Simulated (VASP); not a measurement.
Here is a VASP 6.6.1 calculation.

The input INCAR:

```
SYSTEM = AcCuSi
PREC     = Accurate       ! precision mode
ENCUT    = 600            ! plane-wave cutoff, eV
EDIFF    = 1E-6           ! SCF threshold, eV
ISMEAR   = 0              ! smearing method
SIGMA    = 0.05           ! smearing width, eV
LREAL    = .False.        ! projectors in reciprocal space
LASPH    = .True.         ! aspherical terms in the spheres
NELM     = 100            ! most SCF steps
ALGO     = Normal         ! electronic algorithm
ISIF     = 4              ! what is computed and relaxed
LWAVE    = .False.        ! write WAVECAR
LCHARG   = .False.        ! write CHGCAR
GGA      = PS             ! functional
IBRION   = 2              ! ionic algorithm
NSW      = 60             ! ionic steps
EDIFFG   = -0.04          ! ionic threshold
```

KPOINTS

```
regular mesh
0
Gamma
  6 6 4
  0 0 0
```

The input POSCAR:

```
AcCuSi
1.0
    4.4028684110      0.0000000000      0.0000000000
   -2.2014342055      3.8129958934      0.0000000000
    0.0000000000      0.0000000000      4.7416999602
Ac Cu Si
1 1 1
Direct
    0.0000000000      0.0000000000      0.0000000000
    0.6666666667      0.3333333333      0.5000000000
    0.3333333333      0.6666666667      0.5000000000
```

Potentials or basis: VASP PAW PBE potentials, release 64 (Ac, Cu, Si).

Launch:

```bash
$ cat potpaw_PBE.64/Ac/POTCAR potpaw_PBE.64/Cu/POTCAR potpaw_PBE.64/Si/POTCAR > POTCAR
$ mpirun -np 1 vasp_std > vasp.out
```

Question: Predict the band gap on the k mesh.

Answer: Zero (bands 13 and 14 overlap by 0.96 eV).

Stress tensor (GPa, compression positive):
```
-9.56  0.00  0.00
 0.00 -9.56  0.00
 0.00  0.00 -9.64
```

Caveat: the PAW data sets were made with another functional, which shifts forces and pressure a little; spin-orbit coupling is left out, which moves the levels of the heavy elements.

The PBEsol cell relaxation behind this (3 atoms in its input) took 1.8 min (wall time) on one MPI rank of Intel Xeon Platinum 8259CL (Skylake/Cascade Lake). The host was shared, so the time is rough.
